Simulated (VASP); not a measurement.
# Sn5H2 in VASP: notebook

Runs on Sn5H2. Level: PBEsol. Tasks: single point.

Everything below comes from runs of VASP 6.6.1. Logs are shortened: lines on timing, memory, paths and dates and some standing lists are left out, and cuts for length are marked.

### Step 1. The cell of the first run

The cell holds a slab with vacuum, 14 atoms: a = 9.251 Å, b = 4.626 Å, c = 20.408 Å, α = 90.00°, β = 90.00°, γ = 90.00°.

### Step 2. Single point, PBEsol

Input file INCAR:

```
  ALGO = Normal
  DIPOL = 0.5 0.5 0.345
  EDIFF = 1E-7
  ENCUT = 520
  GGA = PS
  IDIPOL = 3
  ISIF = 2
  ISMEAR = 0
  LASPH = T
  LCHARG = F
  LDIPOL = T
  LREAL = F
  LWAVE = F
  NBANDS = 85
  NELM = 100
  PREC = Accurate
  SIGMA = 0.05
```

Input file KPOINTS:

```
k-points
0
Gamma
  3 6 1
```

Input file POSCAR:

```
Sn5H2
1.0
    9.2511606991      0.0000000000      0.0000000000
    0.0000000000      4.6255803495      0.0000000000
    0.0000000000      0.0000000000     20.4076949379
Sn H
10 4
Direct
    0.5000000000      0.0000000000      0.2457963278
    0.0000000000      0.0000000000      0.2457963278
    0.7500000000      0.0000000000      0.3259322579
    0.2500000000      0.0000000000      0.3259322579
    0.7430292224      0.5000000000      0.4078419614
    0.2569825076      0.5000000000      0.4041613849
   -0.0015605152      0.5000000000      0.4902006868
    0.4947986010      0.5000000000      0.4922539995
    0.1579780363      0.0000000000      0.5259590166
    0.4480701610      0.0000000000      0.5758911625
    0.5092148627      0.3035343313      0.1962100729
    0.5092148627     -0.3035343313      0.1962100729
   -0.0092148627     -0.3035343313      0.1962100729
   -0.0092148627      0.3035343313      0.1962100729
```

Potentials or basis: VASP PAW PBE potentials, release 64 (Sn_d, H).

On the command line:

```sh
$ cat potpaw_PBE.64/Sn_d/POTCAR potpaw_PBE.64/H/POTCAR > POTCAR
$ mpirun -np 1 vasp_std > vasp.out
```

OUTCAR:

```text
EDIFF = 1E-7
   ENCUT = 520
   GGA = PS
   ISIF = 2
   ISMEAR = 0
   LASPH = T
   LREAL = F
   NELM = 100
   PREC = Accurate

 ion  position               nearest neighbor table
   1  0.500  0.000  0.246-  11 1.73  12 1.73   3 2.83   4 2.83
   2  0.000  0.000  0.246-  13 1.73  14 1.73   3 2.83   4 2.83
   3  0.750  0.000  0.326-   1 2.83   2 2.83   5 2.85   5 2.85
   4  0.250  0.000  0.326-   6 2.81   6 2.81   1 2.83   2 2.83
   5  0.743  0.500  0.408-   3 2.85   3 2.85   8 2.87   7 2.90
   6  0.257  0.500  0.404-   4 2.81   4 2.81   8 2.84   7 2.97   9 3.52   9 3.52
   7  0.998  0.500  0.490-   9 2.84   9 2.84   5 2.90   6 2.97
   8  0.495  0.500  0.492-   6 2.84   5 2.87  10 2.91  10 2.91
   9  0.158  0.000  0.526-   7 2.84   7 2.84  10 2.87   6 3.52   6 3.52
  10  0.448  0.000  0.576-   9 2.87   8 2.91   8 2.91
  11  0.509  0.304  0.196-   1 1.73
  12  0.509  0.696  0.196-   1 1.73
  13  0.991  0.696  0.196-   2 1.73
  14  0.991  0.304  0.196-   2 1.73

  LATTYP: Found a simple orthorhombic cell.
 ALAT       =     4.6255803495
 B/A-ratio  =     2.0000000000
 C/A-ratio  =     4.4119209690

  Lattice vectors:

 A1 = (   0.0000000000,  -4.6255803495,   0.0000000000)
 A2 = (   9.2511606991,   0.0000000000,   0.0000000000)
 A3 = (   0.0000000000,   0.0000000000,  20.4076949379)

Analysis of symmetry for initial positions (statically):
=====================================================================
 Subroutine PRICEL returns:
 Original cell was already a primitive cell.

 Routine SETGRP: Setting up the symmetry group for a
 simple orthorhombic supercell.

 Subroutine GETGRP returns: Found  2 space group operations
 (whereof  2 operations were pure point group operations)
 out of a pool of  8 trial point group operations.

The static configuration has the point symmetry C_1h.

Analysis of symmetry for dynamics (positions and initial velocities):
=====================================================================
 Subroutine PRICEL returns:
 Original cell was already a primitive cell.

 Routine SETGRP: Setting up the symmetry group for a
 simple orthorhombic supercell.

 Subroutine GETGRP returns: Found  2 space group operations
 (whereof  2 operations were pure point group operations)
 out of a pool of  8 trial point group operations.

The dynamic configuration has the point symmetry C_1h.

 Subroutine INISYM returns: Found  2 space group operations
[... 124 lines left out ...]
     AMIX_MAG =   1.60;   BMIX_MAG =  1.00
  volume/ion in A,a.u.               =      62.38       420.94
  Fermi-wavevector in a.u.,A,eV,Ry     =   0.897725  1.696455 10.965084  0.805911
  Thomas-Fermi vector in A             =   2.020346
   LORBIT       =      0    0 simple, 1 ext, 2 COOP (PROOUT), +10 PAW based schemes
   GGA     = PS    functional components
   LHFCALC =     F    Hartree Fock is set to
   AEXX    =    0.0000 exact exchange contribution
   IVDW    =     0    specifies the selected vdW correction
   LEPSILON=     F    determine dielectric tensor
   LRPA    =     F    only Hartree local field effects (RPA)
 non-spin polarized calculation
 Gauss-broadening in eV      SIGMA  =   0.05
  energy-cutoff  :      520.00
  volume of cell :      873.29
 maximum number of plane-waves:     23549
 NGX is ok and might be reduce to    70

 number of electron     143.9999977 magnetization

 dipolmoment           0.000000      0.000000     -0.054793 electrons x Angstroem

 Free energy of the ion-electron system (eV)
  ---------------------------------------------------
  ext. energy  EPLUGINS =         0.00000000
  ---------------------------------------------------
  free energy    TOTEN  =       -51.99655335 eV

  energy without entropy =      -51.99655335  energy(sigma->0) =      -51.99655335

 E-fermi :  -0.5462     XC(G=0):  -4.3795

 val. band max:       -0.7557139395   @ k =   0.3333   0.0000   0.0000
 cond. band min:      -0.3359427894   @ k =   0.3333   0.0000   0.0000
 fundamental gap:      0.4197711500
 Fermi energy:        -0.5461581547

 k-point     1 :       0.0000    0.0000    0.0000
  band No.  band energies     occupation
      1     -22.2449      2.00000
      2     -22.2012      2.00000
      3     -22.1560      2.00000
      4     -22.1466      2.00000
      5     -22.1127      2.00000
      6     -21.9548      2.00000
[... 685 lines left out ...]
     83       2.9459      0.00000
     84       3.3378      0.00000
 [bands above 84 left out]

------------------------ aborting loop because EDIFF is reached ----------------------------------------

 vacuum level on the upper side and lower side of the slab       (xc-potential included)        -0.351        -0.051

  FORCE on cell =-STRESS in cart. coord.  units (eV):
  Direction    XX          YY          ZZ          XY          YZ          ZX
  --------------------------------------------------------------------------------------
  -------------------------------------------------------------------------------------
  Total       -2.7408672      0.4957847     -1.0995530      0.0000000      0.0000000     -0.0286531
  in kB       -5.0285431      0.9095934     -2.0172994      0.0000000      0.0000000     -0.0525686
  external PRESSURE =      -2.0454164 kB  Pullay stress =       0.0000000 kB

 VOLUME and BASIS-vectors are now :
 -----------------------------------------------------------------------------
  energy-cutoff  :      520.00
  volume of cell :      873.29
      direct lattice vectors                 reciprocal lattice vectors
     9.251160699  0.000000000  0.000000000     0.108094544  0.000000000  0.000000000
     0.000000000  4.625580349  0.000000000     0.000000000  0.216189089  0.000000000
     0.000000000  0.000000000 20.407694938     0.000000000  0.000000000  0.049001124

 POSITION                                       TOTAL-FORCE (eV/Angst)
 -----------------------------------------------------------------------------------
      4.62558      0.00000      5.01614         0.030796      0.000000      0.149700
      0.00000      0.00000      5.01614        -0.083869      0.000000      0.149070
      6.93837      0.00000      6.65153         0.075130      0.000000      0.125063
      2.31279      0.00000      6.65153        -0.062021      0.000000     -0.399714
      6.87388      2.31279      8.32311         0.014297      0.000000      0.003789
      2.37739      2.31279      8.24800         0.013955      0.000000     -0.013316
      9.23672      2.31279     10.00387         0.013682      0.000000     -0.016111
      4.57746      2.31279     10.04577        -0.007763      0.000000      0.022710
      1.46148      0.00000     10.73361        -0.016393      0.000000     -0.080672
      4.14517      0.00000     11.75261        -0.007111      0.000000      0.005609
      4.71083      1.40402      4.00420        -0.027389     -0.037362      0.010980
      4.71083      3.22156      4.00420        -0.027389      0.037362      0.010980
      9.16591      3.22156      4.00420         0.042037      0.034676      0.015956
      9.16591      1.40402      4.00420         0.042037     -0.034676      0.015956
 -----------------------------------------------------------------------------------
    total drift:                                0.000013      0.000000     -0.000281

  FREE ENERGIE OF THE ION-ELECTRON SYSTEM (eV)
  ---------------------------------------------------
  free  energy   TOTEN  =       -51.9965533477 eV

  energy  without entropy=      -51.9965533476  energy(sigma->0) =      -51.99655335

 vacuum level on the upper side and lower side of the slab         3.529         3.837
```

Run time: 16 min. Hardware: 1 thread of Intel Xeon 6975P-C (Granite Rapids), shared host; peak memory 0.98 GiB.

What came out:

| Item | Value |
| --- | --- |
| Free energy | -51.9966 eV |
| Largest force | 0.404 eV/Å |
| Band gap on the k mesh | 0.42 eV |

Forces in eV/Å, atoms in the order of the input:
```
Sn   0.031  0.000  0.150
Sn  -0.084  0.000  0.149
Sn   0.075  0.000  0.125
Sn  -0.062  0.000 -0.400
Sn   0.014  0.000  0.004
Sn   0.014  0.000 -0.013
Sn   0.014  0.000 -0.016
Sn  -0.008  0.000  0.023
Sn  -0.016  0.000 -0.081
Sn  -0.007  0.000  0.006
H   -0.027 -0.037  0.011
H   -0.027  0.037  0.011
H    0.042  0.035  0.016
H    0.042 -0.035  0.016
```

Levels at points of the mesh, in eV from the valence-band top:
| k point | band 68 | band 69 | band 70 | band 71 | band 72 | band 73 | band 74 | band 75 | band 76 | band 77 |
| --- | --- | --- | --- | --- | --- | --- | --- | --- | --- | --- |
| (0.00, 0.00, 0.00) | -0.75 | -0.70 | -0.42 | -0.29 | -0.15 | 0.44 | 0.80 | 1.23 | 1.42 | 1.45 |
| (0.00, 0.50, 0.00) | -1.40 | -1.23 | -0.67 | -0.64 | -0.56 | 0.58 | 0.58 | 1.66 | 1.75 | 2.15 |

Caveat: the PAW data sets were made with another functional, which shifts forces and pressure a little; spin-orbit coupling is left out, which moves the levels of the heavy elements.

(Continued in part 2 of 2.)
